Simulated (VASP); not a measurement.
A run of VASP 6.6.1 is set up as follows.

File INCAR:

```
PREC     = Accurate       # precision mode
ENCUT    = 520            # plane-wave cutoff, eV
EDIFF    = 1E-6           # SCF threshold, eV
ISMEAR   = -1             # smearing method
SIGMA    = 0.05           # smearing width, eV
LREAL    = False          # projectors in reciprocal space
LASPH    = True           # aspherical terms in the spheres
NELM     = 60             # most SCF steps
ALGO     = Normal         # electronic algorithm
ISIF     = 2              # what is computed and relaxed
LWAVE    = False          # write WAVECAR
LCHARG   = False          # write CHGCAR
GGA      = PE             # functional
NBANDS   = 19             # bands
```

Contents of KPOINTS:

```
Automatic mesh
0
Gamma
  10 10 6
```

The input POSCAR:

```
Ti
1.0
    2.9399268639      0.0000000000      0.0000000000
   -1.4699634320      2.5460513494      0.0000000000
    0.0000000000      0.0000000000      4.6484223080
Ti
2
Direct
    0.6666666667      0.3333333333      0.7500000000
    0.3333333333      0.6666666667      0.2500000000
```

Potentials or basis: VASP PAW PBE potentials, release 64 (Ti_sv).

Command:

```bash
$ cat potpaw_PBE.64/Ti_sv/POTCAR > POTCAR
$ mpirun -np 1 vasp_std > vasp.out
```

(1) What does it give for the band gap on the k mesh?

(2) Estimate the pressure.

Results:

(1) zero (bands 12 and 13 overlap by 1.00 eV).

(2) -0.2 GPa.

Timing: the PBE single point behind this (2 atoms in its input) took 24 s of wall time on one MPI rank of Intel Xeon Platinum 8259CL (Skylake/Cascade Lake). The host was shared with other jobs, which can slow a run.
